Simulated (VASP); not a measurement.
Write the native input for VASP 6.6.1 that does the following.

* Task: single point
* Functional: RPBE
* Potentials or basis: VASP PAW PBE potentials, release 64 (As_d, H)
* Cutoff: 400 eV
* k mesh: 1 × 1 × 1
* Occupations: gaussian, width 0.005 eV
* Spin: no spin polarisation
* Dipole correction: no
* Further INCAR settings: ALGO = Normal; EDIFF = 1e-06; NBANDS = 17; NELMDL = -8

The structure of AsH3 lies in POSCAR:

```
AsH3
1.0
   12.5572003111      0.0000000000      0.0000000000
    0.0000000000     13.0572003111      0.0000000000
    0.0000000000      0.0000000000     13.5572003111
As H
1 3
Direct
    0.5262628400      0.5096004700      0.4578352900
    0.5290580700      0.4128441100      0.5217632200
    0.5511202500      0.5766399000      0.5477206000
    0.4063777000      0.5214262000      0.4756737900
```

These files were run (other wordings do the same):

INCAR

```
PREC = Accurate ; ENCUT = 400
EDIFF = 1E-6 ; ISMEAR = 0
SIGMA = 0.005 ; LREAL = False
LASPH = True ; NELM = 120
ALGO = Normal ; ISIF = 2
LWAVE = False ; LCHARG = True
GGA = RP ; LELF = True
LVHAR = True ; NBANDS = 17
GGA_COMPAT = False ; NELMDL = -8
```

KPOINTS

```
regular mesh
0
Gamma
  1 1 1
```

Potentials or basis: VASP PAW PBE potentials, release 64 (As_d, H).

The run is started by

```console
$ cat potpaw_PBE.64/As_d/POTCAR potpaw_PBE.64/H/POTCAR > POTCAR
$ mpirun -np 1 vasp_gam > vasp.out
```

Results of the run:

* Largest force: 0.039 eV/Å
* Gap between the frontier levels: 5.89 eV

Caveat: the PAW data sets were made with another functional, which shifts forces and pressure a little.

It took 2.3 min on 1 thread of Intel(R) Xeon(R) Platinum 8259CL CPU @ 2.50GHz (Skylake/Cascade Lake) (shared host), peak memory 1.1 GiB.
